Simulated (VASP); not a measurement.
# Ti3Sn (Fm-3m) in VASP: single point with LDA

Aim: the single point of Ti3Sn with LDA.

Everything below comes from runs of VASP 6.6.1. Logs are shortened: lines on timing, memory, paths and dates and some standing lists are left out, and cuts for length are marked.

## Step 1: The cell of the first run

It takes space group Fm-3m (No. 225, cubic). Conventional cell: a = 6.440 Å, b = 6.440 Å, c = 6.440 Å, α = 90.00°, β = 90.00°, γ = 90.00°. Within 3.7 Å of Sn (site symmetry m-3m) lie 14 Ti at 2.79 to 3.22 Å. Within 3.7 Å of Ti (site symmetry m-3m) lie 8 Ti at 2.79 Å and 6 Sn at 3.22 Å. Ti (site symmetry -43m) has 4 Sn at 2.79 Å and 10 Ti at 2.79 to 3.22 Å within 3.7 Å.

## Step 2: Single point, LDA

INCAR

```
SYSTEM = Ti3Sn
ALGO = Normal
EDIFF = 1E-6
ENCUT = 500
GGA = CA
GGA_COMPAT = .FALSE.
ISIF = 2
ISMEAR = -1
LASPH = .TRUE.
LCHARG = .FALSE.
LREAL = .FALSE.
LWAVE = .FALSE.
NBANDS = 33
NELM = 120
PREC = Accurate
SIGMA = 0.05
```

KPOINTS

```
k-points
0
G
  6 6 6
  0 0 0
```

POSCAR

```
Ti3Sn
1.0
    0.0000000000      3.2199665953      3.2199665953
    3.2199665953      0.0000000000      3.2199665953
    3.2199665953      3.2199665953      0.0000000000
Sn Ti
1 3
Direct
    0.0000000000      0.0000000000      0.0000000000
    0.5000000000      0.5000000000      0.5000000000
    0.2500000000      0.2500000000      0.2500000000
    0.7500000000      0.7500000000      0.7500000000
```

Potentials or basis: VASP PAW LDA potentials, release 64 (Sn_d, Ti_sv).

Run with:

```console
$ cat potpaw_LDA.64/Sn_d/POTCAR potpaw_LDA.64/Ti_sv/POTCAR > POTCAR
$ mpirun -np 1 vasp_std > vasp.out
```

OUTCAR:

```text
SYSTEM = Ti3Sn
   EDIFF = 1E-6
   ENCUT = 500
   GGA = CA
   ISIF = 2
   ISMEAR = -1
   LASPH = .TRUE.
   LREAL = .FALSE.
   NELM = 120
   PREC = Accurate

 ion  position               nearest neighbor table
   1  0.000  0.000  0.000-   4 2.79   4 2.79   4 2.79   3 2.79   3 2.79   3 2.79   4 2.79   3 2.79
                             2 3.22   2 3.22   2 3.22   2 3.22   2 3.22   2 3.22
   2  0.500  0.500  0.500-   3 2.79   3 2.79   3 2.79   4 2.79   4 2.79   4 2.79   4 2.79   3 2.79
                             1 3.22   1 3.22   1 3.22   1 3.22   1 3.22   1 3.22
   3  0.250  0.250  0.250-   1 2.79   1 2.79   1 2.79   2 2.79   2 2.79   2 2.79   2 2.79   1 2.79

   4  0.750  0.750  0.750-   2 2.79   2 2.79   2 2.79   1 2.79   1 2.79   1 2.79   2 2.79   1 2.79

  LATTYP: Found a face centered cubic cell.
 ALAT       =     6.4399331906

  Lattice vectors:

 A1 = (   0.0000000000,   3.2199665953,   3.2199665953)
 A2 = (   3.2199665953,   0.0000000000,   3.2199665953)
 A3 = (   3.2199665953,   3.2199665953,   0.0000000000)

Analysis of symmetry for initial positions (statically):
=====================================================================
 Subroutine PRICEL returns:
 Original cell was already a primitive cell.

 Routine SETGRP: Setting up the symmetry group for a
 face centered cubic supercell.

 Subroutine GETGRP returns: Found 48 space group operations
 (whereof 48 operations were pure point group operations)
 out of a pool of 48 trial point group operations.

The static configuration has the point symmetry O_h .

Analysis of symmetry for dynamics (positions and initial velocities):
=====================================================================
 Subroutine PRICEL returns:
 Original cell was already a primitive cell.

 Routine SETGRP: Setting up the symmetry group for a
 face centered cubic supercell.

 Subroutine GETGRP returns: Found 48 space group operations
 (whereof 48 operations were pure point group operations)
 out of a pool of 48 trial point group operations.

The dynamic configuration has the point symmetry O_h .

 Subroutine INISYM returns: Found 48 space group operations
 (whereof 48 operations are pure point group operations),
 and found     1 'primitive' translations

----------------------------------------------------------------------------------------

                                     Primitive cell

  volume of cell :      66.7704

  direct lattice vectors                    reciprocal lattice vectors
     0.000000000  3.219966595  3.219966595    -0.155281114  0.155281114  0.155281114
     3.219966595  0.000000000  3.219966595     0.155281114 -0.155281114  0.155281114
     3.219966595  3.219966595  0.000000000     0.155281114  0.155281114 -0.155281114

  length of vectors
     4.553720429  4.553720429  4.553720429     0.268954779  0.268954779  0.268954779

  position of ions in fractional coordinates (direct lattice)
     0.000000000  0.000000000  0.000000000
     0.500000000  0.500000000  0.500000000
     0.250000000  0.250000000  0.250000000
     0.750000000  0.750000000  0.750000000

  ion indices of the primitive-cell ions
   primitive index   ion index
                 1           1
                 2           2
                 3           3
                 4           4

----------------------------------------------------------------------------------------

 KPOINTS: k-points

Automatic generation of k-mesh.
 Grid dimensions read from file:
 generate k-points for:    6    6    6

 Generating k-lattice:

  Cartesian coordinates                     Fractional coordinates (reciprocal lattice)
    -0.025880186  0.025880186  0.025880186     0.166666667  0.000000000  0.000000000
     0.025880186 -0.025880186  0.025880186     0.000000000  0.166666667  0.000000000
     0.025880186  0.025880186 -0.025880186     0.000000000  0.000000000  0.166666667

  Length of vectors
     0.044825796  0.044825796  0.044825796

  Shift w.r.t. Gamma in fractional coordinates (k-lattice)
     0.000000000  0.000000000  0.000000000

 Subroutine IBZKPT returns following result:
 ===========================================

 Found     16 irreducible k-points:

 Following reciprocal coordinates:
            Coordinates               Weight
  0.000000  0.000000  0.000000      1.000000
  0.166667  0.000000  0.000000      8.000000
  0.333333  0.000000  0.000000      8.000000
  0.500000  0.000000  0.000000      4.000000
  0.166667  0.166667  0.000000      6.000000
  0.333333  0.166667  0.000000     24.000000
[... 8 lines left out ...]
 -0.333333  0.333333  0.166667     24.000000
 -0.333333  0.500000  0.166667     12.000000
   k-points           NKPTS =     16   k-points in BZ     NKDIM =     16   number of bands    NBANDS=     33
   number of dos      NEDOS =    301   number of ions     NIONS =      4
   total plane-waves  NPLWV =  46656
   dimension x,y,z NGX =    36 NGY =   36 NGZ =   36
   dimension x,y,z NGXF=    72 NGYF=   72 NGZF=   72
   ions per type =               1   3
   NGX,Y,Z   is equivalent  to a cutoff of  13.14, 13.14, 13.14 a.u.
   NGXF,Y,Z  is equivalent  to a cutoff of  26.29, 26.29, 26.29 a.u.
 SYSTEM =  Ti3Sn
   PREC   = accura    normal or accurate (medium, high low for compatibility)
   ISTART =      0    job   : 0-new  1-cont  2-samecut
   ICHARG =      2    charge: 1-file 2-atom 10-const
   ISPIN  =      1    spin polarized calculation?
   LNONCOLLINEAR =      F non collinear calculations
   LSORBIT =      F    spin-orbit coupling
   LASPH  =      T    aspherical Exc in radial PAW
   ENCUT  =  500.0 eV  36.75 Ry    6.06 a.u.   8.30  8.30  8.30*2*pi/ulx,y,z
   NELM   =    120;   NELMIN=  2; NELMDL= -5     # of ELM steps
   EDIFF  = 0.1E-05   stopping-criterion for ELM
   LREAL  =      F    real-space projection
   EDIFFG = 0.1E-04   stopping-criterion for IOM
   NSW    =      0    number of steps for IOM
   IBRION =     -1    ionic relax: 0-MD 1-quasi-New 2-CG
   NFREE  =      0    steps in history (QN), initial steepest desc. (CG)
   ISIF   =      2    stress and relaxation
   ISYM   =      2    0-nonsym 1-usesym 2-fastsym
   POTIM  = 0.5000    time-step for ionic-motion
   TEBEG  =    0.0;   TEEND  =   0.0 temperature during run
   PSTRESS=    0.0 pullay stress
   NELECT =      50.0000    total number of electrons
   NUPDOWN=      -1.0000    fix difference up-down
   EMIN   =  10.00;   EMAX   =-10.00  energy-range for DOS
   EFERMI =   0.00;   METHOD = LEGACY
   ISMEAR =    -1;   SIGMA  =   0.05  broadening in eV -4-tet -1-fermi 0-gaus
   EFERMI_NEDOS =   21; number of points for ismear=-14 and -15
   IALGO  =     38    algorithm
   IMIX   =      4    mixing-type and parameters
     AMIX     =   0.40;   BMIX     =  1.00
     AMIX_MAG =   1.60;   BMIX_MAG =  1.00
  volume/ion in A,a.u.               =      16.69       112.65
  Fermi-wavevector in a.u.,A,eV,Ry     =   1.486632  2.809327 30.069891  2.210075
  Thomas-Fermi vector in A             =   2.599894
   LORBIT       =      0    0 simple, 1 ext, 2 COOP (PROOUT), +10 PAW based schemes
   GGA     = CA    functional components
   LHFCALC =     F    Hartree Fock is set to
   AEXX    =    0.0000 exact exchange contribution
   IVDW    =     0    specifies the selected vdW correction
   LEPSILON=     F    determine dielectric tensor
   LRPA    =     F    only Hartree local field effects (RPA)
 non-spin polarized calculation
  energy-cutoff  :      500.00
  volume of cell :       66.77
 maximum number of plane-waves:      1711
 NGX is ok and might be reduce to    36

 number of electron      50.0000017 magnetization

 Free energy of the ion-electron system (eV)
  ---------------------------------------------------
  ext. energy  EPLUGINS =         0.00000000
  ---------------------------------------------------
  free energy    TOTEN  =       -31.13950394 eV

  energy without entropy =      -31.07716900  energy(sigma->0) =      -31.10833647

 E-fermi :   9.9493     XC(G=0): -12.2622

 val. band max:        9.9253065723   @ k =   0.1667   0.1667   0.0000
 cond. band min:       9.9836431410   @ k =  -0.1667   0.1667   0.0000
 fundamental gap:      0.0583365687
 Fermi energy:         9.9492833204

 k-point     1 :       0.0000    0.0000    0.0000
  band No.  band energies     occupation
      1     -45.9257      2.00000
      2     -45.8604      2.00000
      3     -45.5104      2.00000
      4     -22.6344      2.00000
      5     -22.6344      2.00000
      6     -22.6344      2.00000
[... 25 lines left out ...]
     32      12.8263      0.00000
     33      12.9397      0.00000

 k-point     2 :       0.1667    0.0000    0.0000
  band No.  band energies     occupation
      1     -45.9186      2.00000
      2     -45.8631      2.00000
      3     -45.5149      2.00000
      4     -22.6783      2.00000
      5     -22.6566      2.00000
      6     -22.6566      2.00000
[... 25 lines left out ...]
     32      12.9623      0.00000
     33      13.1569      0.00000

 k-point     3 :       0.3333    0.0000    0.0000
  band No.  band energies     occupation
      1     -45.9019      2.00000
      2     -45.8707      2.00000
      3     -45.5243      2.00000
      4     -22.6828      2.00000
      5     -22.6828      2.00000
      6     -22.6820      2.00000
[... 25 lines left out ...]
     32      12.7283      0.00000
     33      12.7284      0.00000

 k-point     4 :       0.5000    0.0000    0.0000
  band No.  band energies     occupation
      1     -45.8872      2.00000
      2     -45.8806      2.00000
      3     -45.5292      2.00000
      4     -22.6931      2.00000
      5     -22.6931      2.00000
      6     -22.6612      2.00000
[... 25 lines left out ...]
     32      12.6668      0.00000
     33      12.7324      0.00000

 k-point     5 :       0.1667    0.1667    0.0000
  band No.  band energies     occupation
      1     -45.9165      2.00000
      2     -45.8638      2.00000
      3     -45.5165      2.00000
      4     -22.6980      2.00000
      5     -22.6980      2.00000
      6     -22.6189      2.00000
[... 316 lines left out ...]
 k-point    14 :       0.5000    0.3333    0.1667
  band No.  band energies     occupation
      1     -45.8923      2.00000
      2     -45.8737      2.00000
      3     -45.5311      2.00000
      4     -22.7623      2.00000
      5     -22.7112      2.00000
      6     -22.6652      2.00000
[... 25 lines left out ...]
     32      12.8192      0.00000
     33      12.9465      0.00000

 k-point    15 :      -0.3333    0.3333    0.1667
  band No.  band energies     occupation
      1     -45.8821      2.00000
      2     -45.8804      2.00000
      3     -45.5347      2.00000
      4     -22.7772      2.00000
      5     -22.6865      2.00000
      6     -22.6674      2.00000
[... 25 lines left out ...]
     32      12.5397      0.00000
     33      12.8714      0.00000

 k-point    16 :      -0.3333    0.5000    0.1667
  band No.  band energies     occupation
      1     -45.8837      2.00000
      2     -45.8770      2.00000
      3     -45.5365      2.00000
      4     -22.7964      2.00000
      5     -22.7285      2.00000
      6     -22.6581      2.00000
[... 25 lines left out ...]
     32      12.3950      0.00000
     33      12.6811      0.00000

------------------------ aborting loop because EDIFF is reached ----------------------------------------

  FORCE on cell =-STRESS in cart. coord.  units (eV):
  Direction    XX          YY          ZZ          XY          YZ          ZX
  --------------------------------------------------------------------------------------
  -------------------------------------------------------------------------------------
  Total        0.0157156      0.0157156      0.0157156      0.0000000     -0.0000000      0.0000000
  in kB        0.3771015      0.3771015      0.3771015      0.0000000     -0.0000000      0.0000000
  external PRESSURE =       0.3771015 kB  Pullay stress =       0.0000000 kB

 VOLUME and BASIS-vectors are now :
 -----------------------------------------------------------------------------
  energy-cutoff  :      500.00
  volume of cell :       66.77
      direct lattice vectors                 reciprocal lattice vectors
     0.000000000  3.219966595  3.219966595    -0.155281114  0.155281114  0.155281114
     3.219966595  0.000000000  3.219966595     0.155281114 -0.155281114  0.155281114
     3.219966595  3.219966595  0.000000000     0.155281114  0.155281114 -0.155281114

 POSITION                                       TOTAL-FORCE (eV/Angst)
 -----------------------------------------------------------------------------------
      0.00000      0.00000      0.00000         0.000000     -0.000000      0.000000
      3.21997      3.21997      3.21997         0.000000     -0.000000      0.000000
      1.60998      1.60998      1.60998        -0.000000     -0.000000     -0.000000
      4.82995      4.82995      4.82995         0.000000      0.000000      0.000000
 -----------------------------------------------------------------------------------
    total drift:                                0.000000      0.000000      0.000000

  FREE ENERGIE OF THE ION-ELECTRON SYSTEM (eV)
  ---------------------------------------------------
  free  energy   TOTEN  =       -31.1395039380 eV

  energy  without entropy=      -31.0771690032  energy(sigma->0) =      -31.10833647
```

It took 30 s on 1 thread of Intel Xeon (Emerald Rapids), shared host; peak memory 0.18 GiB.

Results:

```
Free energy            : -31.1395 eV
Pressure               : 0.0 GPa
Band gap on the k mesh : zero (bands 25 and 26 overlap by 0.26 eV)
```

Caveat: spin-orbit coupling is left out, which moves the levels of the heavy elements.

The gap in the log of VASP goes by the Fermi energy; the results here count the filled bands.